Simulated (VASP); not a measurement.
# In3SbAs2 (Imm2) in VASP: further runs

The runs below take In3SbAs2 through single point, with PBE, r2SCAN.

Program: VASP 6.6.1. These are calculated values, not measurements. Logs are shortened: lines on timing, memory, paths and dates and some standing lists are left out, and cuts for length are marked.

**1. The cell of the first run**

It takes space group Imm2 (No. 44, orthorhombic). The conventional cell has a = 4.528 Å, b = 13.579 Å, c = 6.390 Å, α = 90.00°, β = 90.00°, γ = 90.00°. Within 3.6 Å of As (site symmetry m) lie 4 In at 2.71 to 2.73 Å. In (site symmetry m) has 3 As at 2.71 to 2.73 Å and 1 Sb at 2.89 Å within 3.6 Å. Within 3.6 Å of In (site symmetry mm2) lie 2 As at 2.71 Å and 2 Sb at 2.86 Å. Sb (site symmetry mm2) has 4 In at 2.86 to 2.89 Å within 3.8 Å.

**2. Single point, PBE (32.74 Å³/atom)**

The input, INCAR:

```
SYSTEM = In3SbAs2
  PREC = Accurate
  ENCUT = 520
  EDIFF = 1E-7
  ISMEAR = -1
  SIGMA = 0.02
  LREAL = .False.
  LASPH = .True.
  NELM = 60
  ALGO = Normal
  ISIF = 2
  LWAVE = .False.
  LCHARG = .False.
  GGA = PE
  NBANDS = 36
```

The input, KPOINTS:

```
Automatic mesh
0
Gamma
  6 6 6
  0 0 0
```

The input, POSCAR:

```
In3SbAs2
1.0
   -2.2642347803      6.7895734602      3.1948203748
    2.2642347803     -6.7895734602      3.1948203748
    2.2642347803      6.7895734602     -3.1948203748
As In Sb
2 3 1
Direct
    0.3326410519      0.0007660252      0.3318750267
    0.6688909985      0.0007660252      0.6681249733
    0.5647435378      0.7394902188      0.8252533191
    0.9142368997      0.7394902188      0.1747466809
    0.2714415012      0.7714415012      0.5000000000
   -0.0019539892     -0.0019539892      0.0000000000
```

Potentials or basis: VASP PAW PBE potentials, release 64 (As, In_d, Sb).

The run is started by

```sh
cat potpaw_PBE.64/As/POTCAR potpaw_PBE.64/In_d/POTCAR potpaw_PBE.64/Sb/POTCAR > POTCAR
mpirun -np 1 vasp_std > vasp.out
```

OUTCAR:

```text
SYSTEM = In3SbAs2
   PREC = Accurate
   ENCUT = 520
   EDIFF = 1E-7
   ISMEAR = -1
   LREAL = .False.
   LASPH = .True.
   NELM = 60
   ISIF = 2
   GGA = PE

 ion  position               nearest neighbor table
   1  0.333  0.001  0.332-   4 2.71   5 2.71   3 2.73   3 2.73
   2  0.669  0.001  0.668-   3 2.71   5 2.71   4 2.73   4 2.73
   3  0.565  0.739  0.825-   2 2.71   1 2.73   1 2.73   6 2.89
   4  0.914  0.739  0.175-   1 2.71   2 2.73   2 2.73   6 2.89
   5  0.271  0.771  0.500-   2 2.71   1 2.71   6 2.86   6 2.86
   6  0.998  0.998  0.000-   5 2.86   5 2.86   4 2.89   3 2.89

  LATTYP: Found a body centered orthorhombic cell.
 ALAT       =     4.5284695606
 B/A-ratio  =     1.4109934193
 C/A-ratio  =     2.9986172456

  Lattice vectors:

 A1 = (   2.2642347803,  -6.7895734602,  -3.1948203748)
 A2 = (  -2.2642347803,  -6.7895734602,   3.1948203748)
 A3 = (  -2.2642347803,   6.7895734602,  -3.1948203748)

Analysis of symmetry for initial positions (statically):
=====================================================================
 Subroutine PRICEL returns:
 Original cell was already a primitive cell.

 Routine SETGRP: Setting up the symmetry group for a
 body centered orthorhombic supercell.

 Subroutine GETGRP returns: Found  4 space group operations
 (whereof  4 operations were pure point group operations)
 out of a pool of  8 trial point group operations.

The static configuration has the point symmetry C_2v.

Analysis of symmetry for dynamics (positions and initial velocities):
=====================================================================
 Subroutine PRICEL returns:
 Original cell was already a primitive cell.

 Routine SETGRP: Setting up the symmetry group for a
 body centered orthorhombic supercell.

 Subroutine GETGRP returns: Found  4 space group operations
 (whereof  4 operations were pure point group operations)
 out of a pool of  8 trial point group operations.

The dynamic configuration has the point symmetry C_2v.

 Subroutine INISYM returns: Found  4 space group operations
 (whereof  4 operations are pure point group operations),
 and found     1 'primitive' translations

----------------------------------------------------------------------------------------

                                     Primitive cell

  volume of cell :     196.4583

  direct lattice vectors                    reciprocal lattice vectors
    -2.264234780  6.789573460  3.194820375     0.000000000  0.073642329  0.156503321
     2.264234780 -6.789573460  3.194820375     0.220825157  0.000000000  0.156503321
     2.264234780  6.789573460 -3.194820375     0.220825157  0.073642329  0.000000000

  length of vectors
     7.837853286  7.837853286  7.837853286     0.172963818  0.270660377  0.232780889

  position of ions in fractional coordinates (direct lattice)
     0.332641052  0.000766025  0.331875027
     0.668890998  0.000766025  0.668124973
     0.564743538  0.739490219  0.825253319
     0.914236900  0.739490219  0.174746681
     0.271441501  0.771441501  0.500000000
     0.998046011  0.998046011  0.000000000

  ion indices of the primitive-cell ions
   primitive index   ion index
                 1           1
                 2           2
                 3           3
                 4           4
                 5           5
                 6           6

----------------------------------------------------------------------------------------

 KPOINTS: Automatic mesh

Automatic generation of k-mesh.
 Grid dimensions read from file:
 generate k-points for:    6    6    6

 Generating k-lattice:

  Cartesian coordinates                     Fractional coordinates (reciprocal lattice)
     0.000000000  0.012273721  0.026083887     0.166666667  0.000000000  0.000000000
     0.036804193  0.000000000  0.026083887     0.000000000  0.166666667  0.000000000
     0.036804193  0.012273721  0.000000000     0.000000000  0.000000000  0.166666667

  Length of vectors
     0.028827303  0.045110063  0.038796815

  Shift w.r.t. Gamma in fractional coordinates (k-lattice)
     0.000000000  0.000000000  0.000000000

 Subroutine IBZKPT returns following result:
 ===========================================

 Found     46 irreducible k-points:

 Following reciprocal coordinates:
            Coordinates               Weight
  0.000000  0.000000  0.000000      1.000000
  0.166667 -0.000000  0.000000      4.000000
  0.333333 -0.000000  0.000000      4.000000
  0.500000 -0.000000  0.000000      2.000000
 -0.000000  0.166667  0.000000      4.000000
  0.166667  0.166667  0.000000      8.000000
[... 16 lines left out ...]
 -0.166667  0.166667  0.166667      2.000000
  0.166667  0.333333  0.166667      4.000000
 [... further k-points ...]
   k-points           NKPTS =     46   k-points in BZ     NKDIM =     46   number of bands    NBANDS=     36
   number of dos      NEDOS =    301   number of ions     NIONS =      6
   total plane-waves  NPLWV = 216000
   dimension x,y,z NGX =    60 NGY =   60 NGZ =   60
   dimension x,y,z NGXF=   120 NGYF=  120 NGZF=  120
   ions per type =               2   3   1
   NGX,Y,Z   is equivalent  to a cutoff of  12.73, 12.73, 12.73 a.u.
   NGXF,Y,Z  is equivalent  to a cutoff of  25.45, 25.45, 25.45 a.u.
 SYSTEM =  In3SbAs2
   PREC   = accura    normal or accurate (medium, high low for compatibility)
   ISTART =      0    job   : 0-new  1-cont  2-samecut
   ICHARG =      2    charge: 1-file 2-atom 10-const
   ISPIN  =      1    spin polarized calculation?
   LNONCOLLINEAR =      F non collinear calculations
   LSORBIT =      F    spin-orbit coupling
   LASPH  =      T    aspherical Exc in radial PAW
   ENCUT  =  520.0 eV  38.22 Ry    6.18 a.u.  14.57 14.57 14.57*2*pi/ulx,y,z
   NELM   =     60;   NELMIN=  2; NELMDL= -5     # of ELM steps
   EDIFF  = 0.1E-06   stopping-criterion for ELM
   LREAL  =      F    real-space projection
   EDIFFG = 0.1E-05   stopping-criterion for IOM
   NSW    =      0    number of steps for IOM
   IBRION =     -1    ionic relax: 0-MD 1-quasi-New 2-CG
   NFREE  =      0    steps in history (QN), initial steepest desc. (CG)
   ISIF   =      2    stress and relaxation
   ISYM   =      2    0-nonsym 1-usesym 2-fastsym
   POTIM  = 0.5000    time-step for ionic-motion
   TEBEG  =    0.0;   TEEND  =   0.0 temperature during run
   PSTRESS=    0.0 pullay stress
   NELECT =      54.0000    total number of electrons
   NUPDOWN=      -1.0000    fix difference up-down
   EMIN   =  10.00;   EMAX   =-10.00  energy-range for DOS
   EFERMI =   0.00;   METHOD = LEGACY
   ISMEAR =    -1;   SIGMA  =   0.02  broadening in eV -4-tet -1-fermi 0-gaus
   EFERMI_NEDOS =   21; number of points for ismear=-14 and -15
   IALGO  =     38    algorithm
   IMIX   =      4    mixing-type and parameters
     AMIX     =   0.40;   BMIX     =  1.00
     AMIX_MAG =   1.60;   BMIX_MAG =  1.00
  volume/ion in A,a.u.               =      32.74       220.96
  Fermi-wavevector in a.u.,A,eV,Ry     =   1.064427  2.011476 15.415472  1.133005
  Thomas-Fermi vector in A             =   2.199945
   LORBIT       =      0    0 simple, 1 ext, 2 COOP (PROOUT), +10 PAW based schemes
   GGA     = PE    functional components
   LHFCALC =     F    Hartree Fock is set to
   AEXX    =    0.0000 exact exchange contribution
   IVDW    =     0    specifies the selected vdW correction
   LEPSILON=     F    determine dielectric tensor
   LRPA    =     F    only Hartree local field effects (RPA)
 non-spin polarized calculation
  energy-cutoff  :      520.00
  volume of cell :      196.46
 maximum number of plane-waves:      5339
 NGX is ok and might be reduce to    60
   NGX = 29   NGY = 29   NGZ = 29

 number of electron      54.0000002 magnetization

 Free energy of the ion-electron system (eV)
  ---------------------------------------------------
  ext. energy  EPLUGINS =         0.00000000
  ---------------------------------------------------
  free energy    TOTEN  =       -22.29094722 eV

  energy without entropy =      -22.29059792  energy(sigma->0) =      -22.29077257

 E-fermi :   3.8880     XC(G=0):  -8.5375

 val. band max:        3.8628473324   @ k =   0.1667  -0.1667   0.1667
 cond. band min:       3.8908475927   @ k =   0.0000   0.0000   0.0000
 fundamental gap:      0.0280002603
 Fermi energy:         3.8880056421

 k-point     1 :       0.0000    0.0000    0.0000
  band No.  band energies     occupation
      1     -10.6097      2.00000
      2     -10.5777      2.00000
      3     -10.5244      2.00000
      4     -10.5192      2.00000
      5     -10.5093      2.00000
      6     -10.4865      2.00000
[... 28 lines left out ...]
     35       8.5362      0.00000
     36       9.8085      0.00000

 k-point     2 :       0.1667   -0.0000    0.0000
  band No.  band energies     occupation
      1     -10.6072      2.00000
      2     -10.5777      2.00000
      3     -10.5239      2.00000
      4     -10.5168      2.00000
      5     -10.5127      2.00000
      6     -10.4895      2.00000
[... 28 lines left out ...]
     35       8.1135      0.00000
     36       9.1508      0.00000

 k-point     3 :       0.3333   -0.0000    0.0000
  band No.  band energies     occupation
      1     -10.5994      2.00000
      2     -10.5798      2.00000
      3     -10.5297      2.00000
      4     -10.5133      2.00000
      5     -10.5109      2.00000
      6     -10.4964      2.00000
[... 28 lines left out ...]
     35       8.4080      0.00000
     36       8.4638      0.00000

 k-point     4 :       0.5000   -0.0000    0.0000
  band No.  band energies     occupation
      1     -10.5899      2.00000
      2     -10.5860      2.00000
      3     -10.5351      2.00000
      4     -10.5115      2.00000
      5     -10.5042      2.00000
      6     -10.5035      2.00000
[... 28 lines left out ...]
     35       8.6600      0.00000
     36       8.9914      0.00000

 k-point     5 :      -0.0000    0.1667    0.0000
  band No.  band energies     occupation
      1     -10.6079      2.00000
      2     -10.5847      2.00000
      3     -10.5230      2.00000
      4     -10.5193      2.00000
      5     -10.5072      2.00000
      6     -10.4909      2.00000
[... 655 lines left out ...]
 k-point    22 :       0.3333    0.1667    0.1667
  band No.  band energies     occupation
      1     -10.6032      2.00000
      2     -10.5972      2.00000
      3     -10.5375      2.00000
      4     -10.5077      2.00000
      5     -10.5000      2.00000
      6     -10.4969      2.00000
[... 28 lines left out ...]
     35       8.5939      0.00000
     36       8.7936      0.00000

 k-point    23 :      -0.1667    0.1667    0.1667
  band No.  band energies     occupation
      1     -10.6164      2.00000
      2     -10.6016      2.00000
      3     -10.5317      2.00000
      4     -10.5109      2.00000
      5     -10.4969      2.00000
      6     -10.4880      2.00000
[... 28 lines left out ...]
     35       8.5370      0.00000
     36       9.4395      0.00000

 k-point    24 :       0.1667    0.3333    0.1667
  band No.  band energies     occupation
      1     -10.6091      2.00000
      2     -10.6029      2.00000
      3     -10.5390      2.00000
      4     -10.5074      2.00000
      5     -10.4982      2.00000
      6     -10.4916      2.00000
[... 28 lines left out ...]
     35       8.3980      0.00000
     36       8.9927      0.00000

 [... further k-points ...]

------------------------ aborting loop because EDIFF is reached ----------------------------------------

  FORCE on cell =-STRESS in cart. coord.  units (eV):
  Direction    XX          YY          ZZ          XY          YZ          ZX
  --------------------------------------------------------------------------------------
  -------------------------------------------------------------------------------------
  Total       -1.4608608     -1.4936214     -1.4750397      0.0000000      0.0000000      0.0000000
  in kB      -11.9137652    -12.1809379    -12.0293982      0.0000000      0.0000000      0.0000000
  external PRESSURE =     -12.0413671 kB  Pullay stress =       0.0000000 kB

 VOLUME and BASIS-vectors are now :
 -----------------------------------------------------------------------------
  energy-cutoff  :      520.00
  volume of cell :      196.46
      direct lattice vectors                 reciprocal lattice vectors
    -2.264234780  6.789573460  3.194820375     0.000000000  0.073642329  0.156503321
     2.264234780 -6.789573460  3.194820375     0.220825157  0.000000000  0.156503321
     2.264234780  6.789573460 -3.194820375     0.220825157  0.073642329  0.000000000

 POSITION                                       TOTAL-FORCE (eV/Angst)
 -----------------------------------------------------------------------------------
      0.00000      4.50658      0.00489        -0.000000     -0.001874     -0.011743
      0.00000      9.07257      0.00489        -0.000000      0.001874     -0.011743
      2.26423      4.41666      1.53026        -0.000000      0.006483      0.013300
      0.00000      2.37291      4.72508         0.000000     -0.006483      0.013300
      2.26423      0.00000      1.73441         0.000000     -0.000000     -0.023322
      0.00000      0.00000      6.37716        -0.000000     -0.000000      0.020209
 -----------------------------------------------------------------------------------
    total drift:                               -0.000001     -0.000001      0.000354

  FREE ENERGIE OF THE ION-ELECTRON SYSTEM (eV)
  ---------------------------------------------------
  free  energy   TOTEN  =       -22.2909472226 eV

  energy  without entropy=      -22.2905979198  energy(sigma->0) =      -22.29077257
```

Run time: 10 min. Hardware: 1 thread of Intel Xeon Platinum 8259CL at 2.50GHz (Skylake/Cascade Lake), shared host; peak memory 0.64 GiB.

What came out:

```
Free energy            : -22.2909 eV
Pressure               : -1.2 GPa
Largest force          : 0.023 eV/Å
Band gap on the k mesh : 0.03 eV (least direct gap 0.11 eV)
```

Forces in eV/Å, atoms in the order of the input:
```
As   0.000 -0.002 -0.012
As   0.000  0.002 -0.012
In   0.000  0.006  0.013
In   0.000 -0.006  0.013
In   0.000  0.000 -0.023
Sb   0.000  0.000  0.020
```

Caveat: spin-orbit coupling is left out, which moves the levels of the heavy elements. A k mesh can miss the band edges.

[end of part 1 of 2]
